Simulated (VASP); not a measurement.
Wanted: the native input for a VASP 6.6.1 run.

```
Task                   : relaxation of the atoms
Functional             : PBE
Potentials or basis    : VASP PAW PBE potentials, release 64 (Al, N)
Cutoff                 : 520 eV
k mesh                 : 8 × 8 × 8
Occupations            : gaussian, width 0.02 eV
Spin                   : no spin polarisation
Dipole correction      : no
Further INCAR settings : ALGO = Normal; EDIFF = 1e-07; IBRION = 2; EDIFFG = -0.002; NSW = 60
```

The structure of AlN lies in POSCAR:

```
AlN
1.0
    0.0000000000      2.1792434307      2.2144635266
    2.1792434307      0.0000000000      2.2144635266
    2.1792434307      2.1792434307      0.0000000000
Al N
1 1
Direct
    0.0000000000      0.0000000000      0.0000000000
    0.2500000000      0.2500000000      0.2500000000
```

This cell differs from its parent crystal: strained cell.

These files were run (other wordings do the same):

INCAR

```
ALGO = Normal ; EDIFF = 1E-7
EDIFFG = -0.002 ; ENCUT = 520
GGA = PE ; GGA_COMPAT = False
IBRION = 2 ; ISIF = 2
ISMEAR = 0 ; LASPH = True
LCHARG = False ; LREAL = False
LWAVE = False ; NELM = 120
NELMIN = 4 ; NSW = 60
PREC = Accurate ; SIGMA = 0.02
```

KPOINTS

```
k-points
0
Gamma
  8 8 8
```

Potentials or basis: VASP PAW PBE potentials, release 64 (Al, N).

Launch:

```console
$ cat potpaw_PBE.64/Al/POTCAR potpaw_PBE.64/N/POTCAR > POTCAR
$ mpirun -np 1 vasp_std > vasp.out
```

It gave:

```json
{
  "Pressure after relaxing": "2.6 GPa",
  "Band gap on the k mesh": "3.27 eV (least direct gap 4.09 eV)"
}
```

Caveat: the cell differs from its parent crystal (strained cell).

It took 10 s on 1 thread of Intel Xeon 8481C (shared host), peak memory 0.13 GiB.
